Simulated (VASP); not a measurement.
Write the native input for VASP 6.6.1 that does the following.

```yaml
Task: relaxation of cell and atoms
Functional: PBE
Potentials_or_basis: VASP PAW PBE potentials, release 64 (Mg, O)
Cutoff: 600 eV
k_mesh: 6 × 6 × 4
Occupations: gaussian, width 0.1 eV
Spin: no spin polarisation
Dipole_correction: no
Further_INCAR_settings: ALGO = Normal; EDIFF = 1e-06; IBRION = 2; EDIFFG = -0.04; NSW = 90; ISIF = 3
```

The structure of Mg5O lies in POSCAR:

```
Mg5O
1.0
    4.4903803100      0.0000000000      0.0000000000
   -2.2451901600      3.8887834200      0.0000000000
    0.0000000000      0.0000000000      6.3144456200
Mg O
5 1
Direct
    0.0000000000      0.0000000000      0.6886896600
    0.0000000000      0.0000000000      0.3113103400
    0.5000000000      0.0000000000      0.0000000000
    0.0000000000      0.5000000000      0.0000000000
    0.5000000000      0.5000000000      0.0000000000
    0.0000000000      0.0000000000      0.0000000000
```

The cell was generated, and may not be a known phase.

The input as run:

INCAR

```
SYSTEM = Mg5O
PREC     = Accurate       ! precision mode
ENCUT    = 600            ! plane-wave cutoff, eV
EDIFF    = 1E-6           ! SCF threshold, eV
ISMEAR   = 0              ! smearing method
SIGMA    = 0.1            ! smearing width, eV
LREAL    = .False.        ! projectors in reciprocal space
LASPH    = .True.         ! aspherical terms in the spheres
NELM     = 60             ! most SCF steps
ALGO     = Normal         ! electronic algorithm
ISIF     = 3              ! what is computed and relaxed
LWAVE    = .False.        ! write WAVECAR
LCHARG   = .False.        ! write CHGCAR
GGA      = PE             ! functional
IBRION   = 2              ! ionic algorithm
NSW      = 90             ! ionic steps
EDIFFG   = -0.04          ! ionic threshold
```

KPOINTS

```
Automatic mesh
0
Gamma
  6 6 4
  0 0 0
```

Potentials or basis: VASP PAW PBE potentials, release 64 (Mg, O).

Run with:

```bash
$ cat potpaw_PBE.64/Mg/POTCAR potpaw_PBE.64/O/POTCAR > POTCAR
$ mpirun -np 1 vasp_std > vasp.out
```

It gave:

```yaml
Relaxed_volume: 30.35 Å³/atom
Relaxed_cell: a = 5.591 Å, b = 5.591 Å, c = 6.728 Å, α = 90.00°, β = 90.00°, γ = 120.00°
Space_group_after_relaxing_to_0.1_Å: P6/mmm (No. 191)
Energy_gained_by_relaxing: 849.7 meV/atom
Ionic_steps: 9
Pressure_after_relaxing: 0.1 GPa
Largest_force_after_relaxing: 0.010 eV/Å
Band_gap_on_the_k_mesh: zero (bands 8 and 9 overlap by 1.63 eV)
```

Caveat: the volume moved by over 15 % at a fixed basis, so the end points are rough.

Wall time 110 s on 1 thread of Intel(R) Xeon(R) 6975P-C (Granite Rapids), with other jobs on the host, peak memory 0.26 GiB.
